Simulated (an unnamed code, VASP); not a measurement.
# One calculation of Cd, two programs

```
CELL_PARAMETERS angstrom
4.95941 0.00000 0.00000
-2.47970 4.29497 0.00000
0.00000 0.00000 3.04012
ATOMIC_POSITIONS crystal
Cd 0.00000 0.00000 0.00000
Cd 0.33333 0.66667 0.50000
Cd 0.66667 0.33333 0.50000
```

Alike in both runs: task relaxation of cell and atoms; functional revPBE; k mesh 7 × 7 × 10; occupations fermi-dirac, width 0.1 eV; no spin polarisation.

|  | VASP | unnamed code |
| --- | --- | --- |
| version | VASP 6.6.1 | unnamed code |
| potentials or method | VASP PAW PBE potentials, release 64 (Cd), cutoff 600 eV | plane waves (420 eV) with PAW, scalar-relativistic |
| valence electrons in the cell | 36 | 60 |

The unnamed code gave:

```
relaxed volume (Å³/atom)                                     : 24.83
relaxed cell length with the largest relative difference (Å) : 3.151
```

Question: What did VASP give for the same quantities?

Answer: Relaxed volume (Å³/atom): 24.95; relaxed cell length with the largest relative difference (Å): 3.158.

VASP's potentials were made for PBE, not for revPBE. VASP's potentials hold 36 valence electrons a cell and the unnamed code's 60, so a difference there can come from the potentials and not from the codes.

Noted on VASP's run: the volume moved by over 15 %.
